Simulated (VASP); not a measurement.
# AcC (P6_3mc) in VASP: a series of runs

AcC is run at these levels: PBEsol; tasks: relaxation of shape and atoms at fixed volume, single point.

All numbers are computed with VASP 6.6.1; they aren't measurements. Logs are shortened: lines on timing, memory, paths and dates and some standing lists are left out, and cuts for length are marked.

### Step 1. The cell of the first run

It takes space group P6_3mc (No. 186, hexagonal). The conventional cell has a = 4.417 Å, b = 4.417 Å, c = 5.796 Å, α = 90.00°, β = 90.00°, γ = 120.00°. Within 3.4 Å of Ac (site symmetry 3m) lie 5 C at 2.56 to 3.12 Å. Within 3.4 Å of C (site symmetry 3m) lie 5 Ac at 2.56 to 3.12 Å.

### Step 2. Relaxation of shape and atoms at fixed volume, PBEsol

INCAR

```
SYSTEM = AcC
  ALGO = Normal
  EDIFF = 1E-6
  EDIFFG = -0.01
  ENCUT = 600
  GGA = PS
  IBRION = 2
  ISIF = 4
  ISMEAR = 0
  LASPH = .TRUE.
  LCHARG = .FALSE.
  LREAL = .FALSE.
  LWAVE = .FALSE.
  NELM = 100
  NSW = 60
  PREC = Accurate
  SIGMA = 0.05
```

KPOINTS

```
k-points
0
G
  8 8 6
  0 0 0
```

POSCAR

```
AcC
1.0
    4.4166114417      0.0000000000      0.0000000000
   -2.2083057208      3.8248977071      0.0000000000
    0.0000000000      0.0000000000      5.7958946758
Ac C
2 2
Direct
    0.6666666667      0.3333333333      0.0438658779
    0.3333333333      0.6666666667      0.5438658779
    0.6666666667      0.3333333333      0.5813341221
    0.3333333333      0.6666666667      0.0813341221
```

Potentials or basis: VASP PAW PBE potentials, release 64 (Ac, C).

Started as:

```console
$ cat potpaw_PBE.64/Ac/POTCAR potpaw_PBE.64/C/POTCAR > POTCAR
$ mpirun -np 1 vasp_std > vasp.out
```

OUTCAR:

```text
SYSTEM = AcC
   EDIFF = 1E-6
   EDIFFG = -0.01
   ENCUT = 600
   GGA = PS
   IBRION = 2
   ISIF = 4
   ISMEAR = 0
   LASPH = .TRUE.
   LREAL = .FALSE.
   NELM = 100
   NSW = 60
   PREC = Accurate

 ion  position               nearest neighbor table
   1  0.667  0.333  0.044-   4 2.56   4 2.56   4 2.56   3 2.68
   2  0.333  0.667  0.544-   3 2.56   3 2.56   3 2.56   4 2.68
   3  0.667  0.333  0.581-   2 2.56   2 2.56   2 2.56   1 2.68
   4  0.333  0.667  0.081-   1 2.56   1 2.56   1 2.56   2 2.68

  LATTYP: Found a hexagonal cell.
 ALAT       =     4.4166114417
 C/A-ratio  =     1.3122944484

  Lattice vectors:

 A1 = (   4.4166114417,   0.0000000000,   0.0000000000)
 A2 = (  -2.2083057208,   3.8248977071,   0.0000000000)
 A3 = (   0.0000000000,   0.0000000000,   5.7958946758)

Analysis of symmetry for initial positions (statically):
=====================================================================
 Subroutine PRICEL returns:
 Original cell was already a primitive cell.

 Routine SETGRP: Setting up the symmetry group for a
 hexagonal supercell.

 Subroutine GETGRP returns: Found 12 space group operations
 (whereof  6 operations were pure point group operations)
 out of a pool of 24 trial point group operations.

The static configuration has the point symmetry C_3v.
 The point group associated with its full space group is C_6v.

Analysis of symmetry for dynamics (positions and initial velocities):
=====================================================================
 Subroutine PRICEL returns:
 Original cell was already a primitive cell.

 Routine SETGRP: Setting up the symmetry group for a
 hexagonal supercell.

 Subroutine GETGRP returns: Found 12 space group operations
 (whereof  6 operations were pure point group operations)
 out of a pool of 24 trial point group operations.

The dynamic configuration has the point symmetry C_3v.
 The point group associated with its full space group is C_6v.

 Subroutine INISYM returns: Found 12 space group operations
 (whereof  6 operations are pure point group operations),
 and found     1 'primitive' translations

----------------------------------------------------------------------------------------

                                     Primitive cell

  volume of cell :      97.9106

  direct lattice vectors                    reciprocal lattice vectors
     4.416611442  0.000000000  0.000000000     0.226417925  0.130722450  0.000000000
    -2.208305721  3.824897707  0.000000000     0.000000000  0.261444900  0.000000000
     0.000000000  0.000000000  5.795894676     0.000000000  0.000000000  0.172535917

  length of vectors
     4.416611442  4.416611442  5.795894676     0.261444900  0.261444900  0.172535917

  position of ions in fractional coordinates (direct lattice)
     0.666666667  0.333333333  0.043865878
     0.333333333  0.666666667  0.543865878
     0.666666667  0.333333333  0.581334122
     0.333333333  0.666666667  0.081334122

  ion indices of the primitive-cell ions
   primitive index   ion index
                 1           1
                 2           2
                 3           3
                 4           4

----------------------------------------------------------------------------------------

 KPOINTS: k-points

Automatic generation of k-mesh.
 Grid dimensions read from file:
 generate k-points for:    8    8    6

 Generating k-lattice:

  Cartesian coordinates                     Fractional coordinates (reciprocal lattice)
     0.028302241  0.016340306  0.000000000     0.125000000  0.000000000  0.000000000
     0.000000000  0.032680613  0.000000000     0.000000000  0.125000000  0.000000000
     0.000000000  0.000000000  0.028755986     0.000000000  0.000000000  0.166666667

  Length of vectors
     0.032680613  0.032680613  0.028755986

  Shift w.r.t. Gamma in fractional coordinates (k-lattice)
     0.000000000  0.000000000  0.000000000

 Subroutine IBZKPT returns following result:
 ===========================================

 Found     40 irreducible k-points:

 Following reciprocal coordinates:
            Coordinates               Weight
  0.000000  0.000000  0.000000      1.000000
  0.125000  0.000000  0.000000      6.000000
  0.250000  0.000000  0.000000      6.000000
  0.375000  0.000000  0.000000      6.000000
  0.500000  0.000000  0.000000      3.000000
  0.125000  0.125000  0.000000      6.000000
[... 16 lines left out ...]
  0.250000  0.000000  0.333333     12.000000
  0.375000  0.000000  0.333333     12.000000
 [... further k-points ...]
   k-points           NKPTS =     40   k-points in BZ     NKDIM =     40   number of bands    NBANDS=     19
   number of dos      NEDOS =    301   number of ions     NIONS =      4
   total plane-waves  NPLWV =  62208
   dimension x,y,z NGX =    36 NGY =   36 NGZ =   48
   dimension x,y,z NGXF=    72 NGYF=   72 NGZF=   96
   ions per type =               2   2
   NGX,Y,Z   is equivalent  to a cutoff of  13.55, 13.55, 13.77 a.u.
   NGXF,Y,Z  is equivalent  to a cutoff of  27.10, 27.10, 27.54 a.u.
 SYSTEM =  AcC
   PREC   = accura    normal or accurate (medium, high low for compatibility)
   ISTART =      0    job   : 0-new  1-cont  2-samecut
   ICHARG =      2    charge: 1-file 2-atom 10-const
   ISPIN  =      1    spin polarized calculation?
   LNONCOLLINEAR =      F non collinear calculations
   LSORBIT =      F    spin-orbit coupling
   LASPH  =      T    aspherical Exc in radial PAW
   ENCUT  =  600.0 eV  44.10 Ry    6.64 a.u.   8.82  8.82 11.58*2*pi/ulx,y,z
   NELM   =    100;   NELMIN=  2; NELMDL= -5     # of ELM steps
   EDIFF  = 0.1E-05   stopping-criterion for ELM
   LREAL  =      F    real-space projection
   EDIFFG = -.1E-01   stopping-criterion for IOM
   NSW    =     60    number of steps for IOM
   IBRION =      2    ionic relax: 0-MD 1-quasi-New 2-CG
   NFREE  =      1    steps in history (QN), initial steepest desc. (CG)
   ISIF   =      4    stress and relaxation
   ISYM   =      2    0-nonsym 1-usesym 2-fastsym
   POTIM  = 0.5000    time-step for ionic-motion
   TEBEG  =    0.0;   TEEND  =   0.0 temperature during run
   PSTRESS=    0.0 pullay stress
   NELECT =      30.0000    total number of electrons
   NUPDOWN=      -1.0000    fix difference up-down
   EMIN   =  10.00;   EMAX   =-10.00  energy-range for DOS
[... 5 lines left out ...]
     AMIX     =   0.40;   BMIX     =  1.00
     AMIX_MAG =   1.60;   BMIX_MAG =  1.00
  volume/ion in A,a.u.               =      24.48       165.18
  Fermi-wavevector in a.u.,A,eV,Ry     =   1.103669  2.085632 16.573049  1.218085
  Thomas-Fermi vector in A             =   2.240130
   LORBIT       =      0    0 simple, 1 ext, 2 COOP (PROOUT), +10 PAW based schemes
   GGA     = PS    functional components
   LHFCALC =     F    Hartree Fock is set to
   AEXX    =    0.0000 exact exchange contribution
   IVDW    =     0    specifies the selected vdW correction
   LEPSILON=     F    determine dielectric tensor
   LRPA    =     F    only Hartree local field effects (RPA)
 conjugate gradient relaxation of ions
 non-spin polarized calculation
 Gauss-broadening in eV      SIGMA  =   0.05
  energy-cutoff  :      600.00
  volume of cell :       97.91
 maximum number of plane-waves:      3288
 NGX is ok and might be reduce to    36
   NGX = 17   NGY = 17   NGZ = 23

--------------------------------------- Ionic step        1  -------------------------------------------

 number of electron      30.0000000 magnetization

 Free energy of the ion-electron system (eV)
  ---------------------------------------------------
  ext. energy  EPLUGINS =         0.00000000
  ---------------------------------------------------
  free energy    TOTEN  =       -25.83621501 eV

  energy without entropy =      -25.83075282  energy(sigma->0) =      -25.83348391

------------------------ aborting loop because EDIFF is reached ----------------------------------------

  FORCE on cell =-STRESS in cart. coord.  units (eV):
  Direction    XX          YY          ZZ          XY          YZ          ZX
  --------------------------------------------------------------------------------------
  -------------------------------------------------------------------------------------
  Total        0.0570773      0.0570773     -0.0339899      0.0000000     -0.0000000      0.0000000
  in kB        0.9339953      0.9339953     -0.5562005      0.0000000     -0.0000000      0.0000000
  external PRESSURE =       0.4372633 kB  Pullay stress =       0.0000000 kB
[... 95 lines left out ...]
  FREE ENERGIE OF THE ION-ELECTRON SYSTEM (eV)
  ---------------------------------------------------
  free  energy   TOTEN  =       -25.8379931615 eV

  energy  without entropy=      -25.8327800317  energy(sigma->0) =      -25.83538660

[... ionic steps 4 to 14 ...]

--------------------------------------- Ionic step       15  -------------------------------------------

 number of electron      30.0000001 magnetization

------------------------ aborting loop because EDIFF is reached ----------------------------------------

  FORCE on cell =-STRESS in cart. coord.  units (eV):
  Direction    XX          YY          ZZ          XY          YZ          ZX
  --------------------------------------------------------------------------------------
  -------------------------------------------------------------------------------------
  Total        0.8750918      0.8750918      0.5853630      0.0000000      0.0000000      0.0000000
  in kB       14.3197253     14.3197253      9.5786957      0.0000000      0.0000000      0.0000000
  external PRESSURE =      12.7393821 kB  Pullay stress =       0.0000000 kB
[... 61 lines left out ...]
  energy  without entropy=      -25.8914732407  energy(sigma->0) =      -25.89326919

--------------------------------------- Ionic step       17  -------------------------------------------

 number of electron      30.0000001 magnetization

 Free energy of the ion-electron system (eV)
  ---------------------------------------------------
  ext. energy  EPLUGINS =         0.00000000
  ---------------------------------------------------
  free energy    TOTEN  =       -25.89518484 eV

  energy without entropy =      -25.89167657  energy(sigma->0) =      -25.89343070

 E-fermi :   5.4395     XC(G=0):  -9.9562

 val. band max:        5.4117512689   @ k =   0.2500   0.0000   0.0000
 cond. band min:       5.4470812281   @ k =   0.0000   0.0000   0.1667
 fundamental gap:      0.0353299592
 Fermi energy:         5.4394602485

 k-point     1 :       0.0000    0.0000    0.0000
  band No.  band energies     occupation
      1     -28.4274      2.00000
      2     -28.2824      2.00000
      3      -9.1419      2.00000
      4      -8.3873      2.00000
      5      -8.3873      2.00000
      6      -8.0022      2.00000
[... 11 lines left out ...]
     18       8.0466      0.00000
     19       8.0466      0.00000
[... 489 lines left out ...]
      3      -9.4736      2.00000
      4      -9.3130      2.00000
      5      -8.5042      2.00000
      6      -8.2303      2.00000
[... 11 lines left out ...]
     18       8.1226      0.00000
     19       8.3665      0.00000

 [... further k-points ...]

------------------------ aborting loop because EDIFF is reached ----------------------------------------

  FORCE on cell =-STRESS in cart. coord.  units (eV):
  Direction    XX          YY          ZZ          XY          YZ          ZX
  --------------------------------------------------------------------------------------
  -------------------------------------------------------------------------------------
  Total        0.7372728      0.7372728      0.7209805      0.0000000      0.0000000      0.0000000
  in kB       12.0644982     12.0644982     11.7978974      0.0000000      0.0000000      0.0000000
  external PRESSURE =      11.9756312 kB  Pullay stress =       0.0000000 kB
[... 19 lines left out ...]
  FREE ENERGIE OF THE ION-ELECTRON SYSTEM (eV)
  ---------------------------------------------------
  free  energy   TOTEN  =       -25.8951848436 eV

  energy  without entropy=      -25.8916765654  energy(sigma->0) =      -25.89343070

 reached required accuracy - stopping structural energy minimisation
```

Wall time 11 min (1 thread of Intel Xeon Platinum 8259CL at 2.50GHz (Skylake/Cascade Lake), shared host); peak memory 0.31 GiB.

Results:

- Free energy: -25.8952 eV
- Energy gained by relaxing: 14.7 meV/atom
- Ionic steps: 17
- Pressure after relaxing: 1.2 GPa
- Largest force after relaxing: 0.006 eV/Å
- Band gap on the k mesh: zero (bands 15 and 16 overlap by 1.94 eV)

Forces in eV/Å, atoms in the order of the input:
```
Ac   0.000  0.000 -0.006
Ac   0.000  0.000 -0.006
C    0.000  0.000  0.006
C    0.000  0.000  0.006
```

The path:
```tsv
step	energy change (eV)	largest force (eV/Å)	pressure (GPa)	volume (Å³)
1	0.0000	0.0531	0.04	97.91
2	-0.0006	0.0484	0.05	97.91
3	-0.0018	0.0330	0.01	97.91
4	-0.0020	0.0100	-0.01	97.91
5	-0.0022	0.0164	0.01	97.91
6	-0.0031	0.0274	0.07	97.91
7	-0.0086	0.0885	0.34	97.91
8	-0.0339	0.2000	0.89	97.91
9	-0.0527	0.0219	1.48	97.91
10	-0.0565	0.0595	1.30	97.91
11	-0.0566	0.0506	1.33	97.91
12	-0.0568	0.0321	1.34	97.91
13	-0.0569	0.0237	1.35	97.91
14	-0.0574	0.0203	1.33	97.91
15	-0.0584	0.0094	1.27	97.91
16	-0.0589	0.0130	1.17	97.91
17	-0.0590	0.0057	1.20	97.91
```

Final structure:
```
Ac C
1.0
     4.36933    0.00000    0.00000
    -2.18466    3.78395    0.00000
     0.00000    0.00000    5.92202
Ac C
2 2
Direct
  0.66667 0.33333 0.06278
  0.33333 0.66667 0.56278
  0.66667 0.33333 0.56242
  0.33333 0.66667 0.06242
```

Caveat: the PAW data sets were made with another functional, which shifts forces and pressure a little; spin-orbit coupling is left out, which moves the levels of the heavy elements.

### Step 3. Single point, PBEsol

This run uses another cell than the first one, of 29.59 Å³/atom.

INCAR

```
SYSTEM = AcC
  PREC = Accurate
  ENCUT = 520
  EDIFF = 1E-6
  ISMEAR = 0
  SIGMA = 0.05
  LREAL = .FALSE.
  LASPH = .TRUE.
  NELM = 100
  ALGO = Normal
  ISIF = 2
  LWAVE = .FALSE.
  LCHARG = .FALSE.
  GGA = PS
  NBANDS = 23
```

KPOINTS

```
regular mesh
0
G
  6 6 4
  0 0 0
```

POSCAR

```
AcC
1.0
    4.3700890145      0.0000000000      0.0000000000
   -2.1850445073      3.7846081033      0.0000000000
    0.0000000000      0.0000000000      7.1571968224
Ac C
2 2
Direct
    0.6666666667      0.3333333333      0.0000000000
    0.3333333333      0.6666666667      0.5000000000
    0.6666666667      0.3333333333      0.6252000000
    0.3333333333      0.6666666667      0.1252000000
```

Potentials or basis: VASP PAW PBE potentials, release 64 (Ac, C).

Started as:

```console
$ cat potpaw_PBE.64/Ac/POTCAR potpaw_PBE.64/C/POTCAR > POTCAR
$ mpirun -np 1 vasp_std > vasp.out
```

Run time: 70 s. Hardware: 1 thread of Intel Xeon Platinum 8259CL at 2.50GHz (Skylake/Cascade Lake), shared host; peak memory 0.27 GiB.

The run converged. Its results:

| Item | Value |
| --- | --- |
| Free energy | -25.1422 eV |
| Pressure | -6.8 GPa |
| Largest force | 0.069 eV/Å |
| Band gap on the k mesh | zero (bands 15 and 16 overlap by 1.32 eV) |

Forces on the atoms (eV/Å):
```
Ac   0.000  0.000  0.069
Ac   0.000  0.000  0.069
C    0.000  0.000 -0.069
C    0.000  0.000 -0.069
```

Stress tensor (GPa, compression positive):
```
-6.32  0.00  0.00
 0.00 -6.32  0.00
 0.00  0.00 -7.83
```

Levels at points of the mesh, in eV from the Fermi level:
| k point | band 11 | band 12 | band 13 | band 14 | band 15 | band 16 | band 17 | band 18 | band 19 | band 20 |
| --- | --- | --- | --- | --- | --- | --- | --- | --- | --- | --- |
| (0.00, 0.00, 0.00) | -1.10 | -1.10 | -1.02 | -0.57 | -0.57 | -0.55 | 0.89 | 3.26 | 3.26 | 3.26 |
| (0.50, 0.00, 0.00) | -1.43 | -1.37 | -0.61 | -0.26 | 0.45 | 0.57 | 2.19 | 2.52 | 3.20 | 3.26 |
| (0.00, 0.00, 0.50) | -1.38 | -1.38 | -0.87 | -0.87 | -0.87 | -0.87 | 2.30 | 2.30 | 4.22 | 4.22 |
| (0.50, 0.00, 0.50) | -1.71 | -1.71 | -0.06 | -0.06 | 0.02 | 0.02 | 2.74 | 2.74 | 3.88 | 3.88 |

Caveat: the cell stands under tension; the PAW data sets were made with another functional, which shifts forces and pressure a little; spin-orbit coupling is left out, which moves the levels of the heavy elements.

The gap in the log of VASP goes by the Fermi energy; the results here count the filled bands.